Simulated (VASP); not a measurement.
# PbI2 in VASP: single point with PBE

Aim: the single point of PbI2 with PBE.

Everything below comes from runs of VASP 6.6.1. Logs are shortened: lines on timing, memory, paths and dates and some standing lists are left out, and cuts for length are marked.

**1. The cell of the first run**

The cell holds a sheet with vacuum, 3 atoms: a = 4.551 Å, b = 4.551 Å, c = 19.810 Å, α = 90.00°, β = 90.00°, γ = 120.00°.

**2. Single point, PBE**

File INCAR:

```
  PREC = Accurate
  ENCUT = 400
  EDIFF = 1E-6
  ISMEAR = 0
  SIGMA = 0.03
  LREAL = False
  LASPH = True
  NELM = 120
  ALGO = Normal
  ISIF = 2
  LWAVE = False
  LCHARG = True
  LDIPOL = True
  IDIPOL = 3
  DIPOL = 0.5 0.5 0.500
  GGA = PE
  LELF = True
  LVHAR = True
  LVACPOTAV = True
  NBANDS = 21
  GGA_COMPAT = False
  NELMDL = -8
```

File KPOINTS:

```
Automatic mesh
0
Gamma
  12 12 1
```

File POSCAR:

```
PbI2
1.0
    4.5509431966      0.0000000000      0.0000000000
   -2.2754715983      3.9412324194      0.0000000000
    0.0000000000      0.0000000000     19.8097400042
I Pb
2 1
Direct
    0.3333333333      0.6666666667      0.4038417464
    0.6666666667      0.3333333333      0.5961582536
    0.0000000000      0.0000000000      0.5000000000
```

Potentials or basis: VASP PAW PBE potentials, release 64 (I, Pb_d).

Launch:

```
$ cat potpaw_PBE.64/I/POTCAR potpaw_PBE.64/Pb_d/POTCAR > POTCAR
$ mpirun -np 1 vasp_std > vasp.out
```

OUTCAR:

```text
PREC = Accurate
   ENCUT = 400
   EDIFF = 1E-6
   ISMEAR = 0
   LREAL = False
   LASPH = True
   NELM = 120
   ISIF = 2
   GGA = PE
   NELMDL = -8

 ion  position               nearest neighbor table
   1  0.333  0.667  0.404-   3 3.25   3 3.25   3 3.25
   2  0.667  0.333  0.596-   3 3.25   3 3.25   3 3.25
   3  0.000  0.000  0.500-   1 3.25   2 3.25   1 3.25   2 3.25   2 3.25   1 3.25

  LATTYP: Found a hexagonal cell.
 ALAT       =     4.5509431966
 C/A-ratio  =     4.3528866761

  Lattice vectors:

 A1 = (   4.5509431966,   0.0000000000,   0.0000000000)
 A2 = (  -2.2754715983,   3.9412324194,   0.0000000000)
 A3 = (   0.0000000000,   0.0000000000,  19.8097400042)

Analysis of symmetry for initial positions (statically):
=====================================================================
 Subroutine PRICEL returns:
 Original cell was already a primitive cell.

 Routine SETGRP: Setting up the symmetry group for a
 hexagonal supercell.

 Subroutine GETGRP returns: Found 12 space group operations
 (whereof 12 operations were pure point group operations)
 out of a pool of 24 trial point group operations.

The static configuration has the point symmetry D_3d.

Analysis of symmetry for dynamics (positions and initial velocities):
=====================================================================
 Subroutine PRICEL returns:
 Original cell was already a primitive cell.

 Routine SETGRP: Setting up the symmetry group for a
 hexagonal supercell.

 Subroutine GETGRP returns: Found 12 space group operations
 (whereof 12 operations were pure point group operations)
 out of a pool of 24 trial point group operations.

The dynamic configuration has the point symmetry D_3d.

 Subroutine INISYM returns: Found 12 space group operations
 (whereof 12 operations are pure point group operations),
 and found     1 'primitive' translations

----------------------------------------------------------------------------------------

                                     Primitive cell

  volume of cell :     355.3139

  direct lattice vectors                    reciprocal lattice vectors
     4.550943197  0.000000000  0.000000000     0.219734670  0.126863871  0.000000000
    -2.275471598  3.941232419  0.000000000     0.000000000  0.253727741  0.000000000
     0.000000000  0.000000000 19.809740004     0.000000000  0.000000000  0.050480218

  length of vectors
     4.550943197  4.550943197 19.809740004     0.253727741  0.253727741  0.050480218

  position of ions in fractional coordinates (direct lattice)
     0.333333333  0.666666667  0.403841746
     0.666666667  0.333333333  0.596158254
     0.000000000  0.000000000  0.500000000

  ion indices of the primitive-cell ions
   primitive index   ion index
                 1           1
                 2           2
                 3           3

----------------------------------------------------------------------------------------

 KPOINTS: Automatic mesh

Automatic generation of k-mesh.
 Grid dimensions read from file:
 generate k-points for:   12   12    1

 Generating k-lattice:

  Cartesian coordinates                     Fractional coordinates (reciprocal lattice)
     0.018311222  0.010571989  0.000000000     0.083333333  0.000000000  0.000000000
     0.000000000  0.021143978  0.000000000     0.000000000  0.083333333  0.000000000
     0.000000000  0.000000000  0.050480218     0.000000000  0.000000000  1.000000000

  Length of vectors
     0.021143978  0.021143978  0.050480218

  Shift w.r.t. Gamma in fractional coordinates (k-lattice)
     0.000000000  0.000000000  0.000000000

 Subroutine IBZKPT returns following result:
 ===========================================

 Found     19 irreducible k-points:

 Following reciprocal coordinates:
            Coordinates               Weight
  0.000000  0.000000  0.000000      1.000000
  0.083333 -0.000000  0.000000      6.000000
  0.166667 -0.000000  0.000000      6.000000
  0.250000  0.000000  0.000000      6.000000
  0.333333 -0.000000  0.000000      6.000000
  0.416667 -0.000000  0.000000      6.000000
[... 11 lines left out ...]
  0.333333  0.250000  0.000000     12.000000
  0.333333  0.333333  0.000000      2.000000
   k-points           NKPTS =     19   k-points in BZ     NKDIM =     19   number of bands    NBANDS=     21
   number of dos      NEDOS =    301   number of ions     NIONS =      3
   total plane-waves  NPLWV = 126000
   dimension x,y,z NGX =    30 NGY =   30 NGZ =  140
   dimension x,y,z NGXF=    60 NGYF=   60 NGZF=  280
   ions per type =               2   1
   NGX,Y,Z   is equivalent  to a cutoff of  10.96, 10.96, 11.75 a.u.
   NGXF,Y,Z  is equivalent  to a cutoff of  21.92, 21.92, 23.50 a.u.
 SYSTEM =  unknown system
   PREC   = accura    normal or accurate (medium, high low for compatibility)
   ISTART =      0    job   : 0-new  1-cont  2-samecut
   ICHARG =      2    charge: 1-file 2-atom 10-const
   ISPIN  =      1    spin polarized calculation?
   LNONCOLLINEAR =      F non collinear calculations
   LSORBIT =      F    spin-orbit coupling
   LASPH  =      T    aspherical Exc in radial PAW
   ENCUT  =  400.0 eV  29.40 Ry    5.42 a.u.   7.42  7.42 32.30*2*pi/ulx,y,z
   NELM   =    120;   NELMIN=  2; NELMDL= -8     # of ELM steps
   EDIFF  = 0.1E-05   stopping-criterion for ELM
   LREAL  =      F    real-space projection
   EDIFFG = 0.1E-04   stopping-criterion for IOM
   NSW    =      0    number of steps for IOM
   IBRION =     -1    ionic relax: 0-MD 1-quasi-New 2-CG
   NFREE  =      0    steps in history (QN), initial steepest desc. (CG)
   ISIF   =      2    stress and relaxation
   ISYM   =      2    0-nonsym 1-usesym 2-fastsym
   POTIM  = 0.5000    time-step for ionic-motion
   TEBEG  =    0.0;   TEEND  =   0.0 temperature during run
   PSTRESS=    0.0 pullay stress
   NELECT =      28.0000    total number of electrons
   NUPDOWN=      -1.0000    fix difference up-down
   EMIN   =  10.00;   EMAX   =-10.00  energy-range for DOS
   EFERMI =   0.00;   METHOD = LEGACY
   ISMEAR =     0;   SIGMA  =   0.03  broadening in eV -4-tet -1-fermi 0-gaus
   EFERMI_NEDOS =   21; number of points for ismear=-14 and -15
   IALGO  =     38    algorithm
   IMIX   =      4    mixing-type and parameters
     AMIX     =   0.40;   BMIX     =  1.00
     AMIX_MAG =   1.60;   BMIX_MAG =  1.00
  volume/ion in A,a.u.               =     118.44       799.26
  Fermi-wavevector in a.u.,A,eV,Ry     =   0.701870  1.326342  6.702525  0.492622
  Thomas-Fermi vector in A             =   1.786415
   LORBIT       =      0    0 simple, 1 ext, 2 COOP (PROOUT), +10 PAW based schemes
   GGA     = PE    functional components
   LHFCALC =     F    Hartree Fock is set to
   AEXX    =    0.0000 exact exchange contribution
   IVDW    =     0    specifies the selected vdW correction
   LEPSILON=     F    determine dielectric tensor
   LRPA    =     F    only Hartree local field effects (RPA)
 non-spin polarized calculation
 Gauss-broadening in eV      SIGMA  =   0.03
  energy-cutoff  :      400.00
  volume of cell :      355.31
 maximum number of plane-waves:      6503
 NGX is ok and might be reduce to    30

 dipolmoment           0.000000      0.000000      0.000000 electrons x Angstroem

 number of electron      28.0000001 magnetization

 dipolmoment           0.000000      0.000000     -0.000000 electrons x Angstroem

 Free energy of the ion-electron system (eV)
  ---------------------------------------------------
  ext. energy  EPLUGINS =         0.00000000
  ---------------------------------------------------
  free energy    TOTEN  =        -8.59670531 eV

  energy without entropy =       -8.59670531  energy(sigma->0) =       -8.59670531

 E-fermi :  -3.0555     XC(G=0):  -3.3593

 val. band max:       -3.2570061885   @ k =   0.1667  -0.0000   0.0000
 cond. band min:      -0.6515978831   @ k =   0.0000   0.0000   0.0000
 fundamental gap:      2.6054083054
 Fermi energy:        -3.0555281601

 k-point     1 :       0.0000    0.0000    0.0000
  band No.  band energies     occupation
      1     -19.1778      2.00000
      2     -19.1778      2.00000
      3     -19.1610      2.00000
      4     -19.1563      2.00000
      5     -19.1563      2.00000
      6     -15.0386      2.00000
[... 13 lines left out ...]
     20       3.4060      0.00000
     21       3.8686      0.00000

 k-point     2 :       0.0833   -0.0000    0.0000
  band No.  band energies     occupation
      1     -19.1796      2.00000
      2     -19.1766      2.00000
      3     -19.1602      2.00000
      4     -19.1573      2.00000
      5     -19.1563      2.00000
      6     -15.0088      2.00000
[... 13 lines left out ...]
     20       3.5363      0.00000
     21       3.9385      0.00000

 k-point     3 :       0.1667   -0.0000    0.0000
  band No.  band energies     occupation
      1     -19.1854      2.00000
      2     -19.1736      2.00000
      3     -19.1600      2.00000
      4     -19.1573      2.00000
      5     -19.1559      2.00000
      6     -14.9237      2.00000
[... 13 lines left out ...]
     20       3.5652      0.00000
     21       3.8417      0.00000
[... 337 lines left out ...]
 k-point    18 :       0.3333    0.2500    0.0000
  band No.  band energies     occupation
      1     -19.1992      2.00000
      2     -19.1827      2.00000
      3     -19.1595      2.00000
      4     -19.1535      2.00000
      5     -19.1475      2.00000
      6     -14.3933      2.00000
[... 13 lines left out ...]
     20       4.4342      0.00000
     21       4.5478      0.00000

 k-point    19 :       0.3333    0.3333    0.0000
  band No.  band energies     occupation
      1     -19.1914      2.00000
      2     -19.1914      2.00000
      3     -19.1560      2.00000
      4     -19.1560      2.00000
      5     -19.1481      2.00000
      6     -14.3380      2.00000
[... 13 lines left out ...]
     20       4.3833      0.00000
     21       4.5562      0.00000

------------------------ aborting loop because EDIFF is reached ----------------------------------------

  FORCE on cell =-STRESS in cart. coord.  units (eV):
  Direction    XX          YY          ZZ          XY          YZ          ZX
  --------------------------------------------------------------------------------------
  -------------------------------------------------------------------------------------
  Total        0.7343408      0.7343408      0.2710740     -0.0000000      0.0000000      0.0000000
  in kB        3.3112808      3.3112808      1.2223236     -0.0000000      0.0000000      0.0000000
  external PRESSURE =       2.6149617 kB  Pullay stress =       0.0000000 kB

 VOLUME and BASIS-vectors are now :
 -----------------------------------------------------------------------------
  energy-cutoff  :      400.00
  volume of cell :      355.31
      direct lattice vectors                 reciprocal lattice vectors
     4.550943197  0.000000000  0.000000000     0.219734670  0.126863871  0.000000000
    -2.275471598  3.941232419  0.000000000     0.000000000  0.253727741  0.000000000
     0.000000000  0.000000000 19.809740004     0.000000000  0.000000000  0.050480218

 POSITION                                       TOTAL-FORCE (eV/Angst)
 -----------------------------------------------------------------------------------
     -0.00000      2.62749      8.00000        -0.000000      0.000000     -0.077290
      2.27547      1.31374     11.80974         0.000000      0.000000      0.077290
      0.00000      0.00000      9.90487         0.000000      0.000000      0.000000
 -----------------------------------------------------------------------------------
    total drift:                               -0.000000     -0.000000     -0.000000

  FREE ENERGIE OF THE ION-ELECTRON SYSTEM (eV)
  ---------------------------------------------------
  free  energy   TOTEN  =        -8.5967053054 eV

  energy  without entropy=       -8.5967053054  energy(sigma->0) =       -8.59670531

 vacuum level on the upper side and lower side of the slab         3.097         3.097
```

It took 4 min on 1 thread of Intel Xeon 8259CL, shared host; peak memory 0.36 GiB.

Results:

```
Free energy            : -8.5967 eV
Largest force          : 0.077 eV/Å
Band gap on the k mesh : 2.61 eV (least direct gap 2.95 eV)
```

Forces in eV/Å, atoms in the order of the input:
```
I    0.000  0.000 -0.077
I    0.000  0.000  0.077
Pb   0.000  0.000  0.000
```

Caveat: spin-orbit coupling is left out, which moves the levels of the heavy elements.
